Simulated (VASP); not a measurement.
Set up this calculation in VASP 6.6.1, as the native input.

| Property | Result |
| --- | --- |
| Task | single point |
| Functional | PBEsol |
| Potentials or basis | VASP PAW PBE potentials, release 64 (Be, S, Se) |
| Cutoff | 520 eV |
| k mesh | 6 × 6 × 1 |
| Occupations | fermi-dirac, width 0.05 eV |
| Spin | no spin polarisation |
| Dipole correction | no |
| Further INCAR settings | ALGO = Normal; EDIFF = 1e-06; NBANDS = 46 |

The structure of Be4SeS3 (an interface model) lies in POSCAR:

```
Be4SeS3
1.0
    2.4189980000      2.4189980000      0.0000000000
   -2.4189980000      2.4189980000      0.0000000000
    0.0000000000      0.0000000000     19.8609310000
Be S Se
8 6 2
Direct
    0.0000000000      0.0000000000      0.0000000000
    0.0000000000      0.0000000000      0.2435940000
    0.0000000000      0.0000000000      0.4871870000
    0.0000000000      0.0000000000      0.7307810000
    0.5000000000      0.5000000000      0.1217970000
    0.5000000000      0.5000000000      0.3653910000
    0.5000000000      0.5000000000      0.6089840000
    0.5000000000      0.5000000000      0.8653910000
    0.5000000000      0.0000000000      0.0608980000
    0.5000000000      0.0000000000      0.3044920000
    0.5000000000      0.0000000000      0.5480860000
    0.0000000000      0.5000000000      0.1826950000
    0.0000000000      0.5000000000      0.4262890000
    0.0000000000      0.5000000000      0.6698830000
    0.5000000000      0.0000000000      0.7980860000
    0.0000000000      0.5000000000      0.9326950000
```

The input as run:

INCAR

```
SYSTEM = Be4SeS3
  PREC = Accurate
  ENCUT = 520
  EDIFF = 1E-6
  ISMEAR = -1
  SIGMA = 0.05
  LREAL = .False.
  LASPH = .True.
  NELM = 120
  ALGO = Normal
  ISIF = 2
  LWAVE = .False.
  LCHARG = .True.
  GGA = PS
  LELF = .True.
  LVHAR = .True.
  NBANDS = 46
  GGA_COMPAT = .False.
```

KPOINTS

```
Automatic mesh
0
Gamma
  6 6 1
  0 0 0
```

Potentials or basis: VASP PAW PBE potentials, release 64 (Be, S, Se).

Command:

```console
$ cat potpaw_PBE.64/Be/POTCAR potpaw_PBE.64/S/POTCAR potpaw_PBE.64/Se/POTCAR > POTCAR
$ mpirun -np 1 vasp_std > vasp.out
```

It gave:

| Property | Result |
| --- | --- |
| Pressure | 2.1 GPa |
| Largest force | 0.121 eV/Å |
| Band gap on the k mesh | 2.36 eV (least direct gap 2.50 eV) |

Caveat: the PAW data sets were made with another functional, which shifts forces and pressure a little.

It took 2.4 min on 1 thread of Intel Xeon 8481C (shared host), peak memory 0.39 GiB.
